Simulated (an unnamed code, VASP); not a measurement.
# Ni2Te in VASP and in the unnamed code

```
Ni Te
1.0
     3.64886    0.00000    0.00000
     0.00000    3.64886    0.00000
     0.00000    0.00000    7.44456
Ni Te
4 2
Direct
  0.00000 0.00000 0.00000
  0.50000 0.50000 0.00000
  0.50000 0.00000 0.63000
  0.00000 0.50000 0.37000
  0.50000 0.00000 0.27000
  0.00000 0.50000 0.73000
```

Alike in both runs: task single point; functional r2SCAN; k mesh 5 × 5 × 3; occupations gaussian, width 0.0159 eV; no spin polarisation.

```csv
,VASP,unnamed code
version,VASP 6.6.1,unnamed code
potentials or method,"VASP PAW PBE potentials, release 64 (Ni, Te)",PAW plane waves
plane-wave cutoff (eV),660,500
valence electrons in the cell,52,104
```

VASP gave:

| Item | Value |
| --- | --- |
| gap on the k mesh at the Fermi level (eV) | none |
| pressure (GPa) | -9.1 |
| traceless stress, the component that is largest in VASP (GPa) | -6.35 |
| rms of the force components (eV/Å) | 0.133 |

**Question.** Estimate the unnamed code's values.

**Answer.** gap on the k mesh at the Fermi level (eV): none; pressure (GPa): -9.1; traceless stress, the component that is largest in VASP (GPa): -6.29; rms of the force components (eV/Å): 0.134.

VASP's potentials were made for PBE, not for r2SCAN. Atom by atom the forces differ by 0.002 eV/Å (rms over components). A gap of «none» marks a metal or a gap that the smearing closes. VASP's potentials hold 52 valence electrons a cell and the unnamed code's 104, so a difference there can come from the potentials and not from the codes.

Spin-orbit coupling is off throughout.

Time and hardware:

|  | VASP | unnamed code |
| --- | --- | --- |
| wall time | not given | 10 s |
| run on | 1 core | 1 thread |
| processor | Intel Xeon (Emerald Rapids) | Intel Xeon Platinum 8488C (Sapphire Rapids) |
| launch command | `mpirun -np 1 vasp_std > vasp.out` | `dft run input.yaml --threads 1 --pin off --max-ram 2560MiB --backend cpu --events-out ev --progress --plain --runs-dir out` |

Each time is that of a single run on a shared host, so it is rough. A run may also have computed things that aren't shown. The unnamed code was a development build.
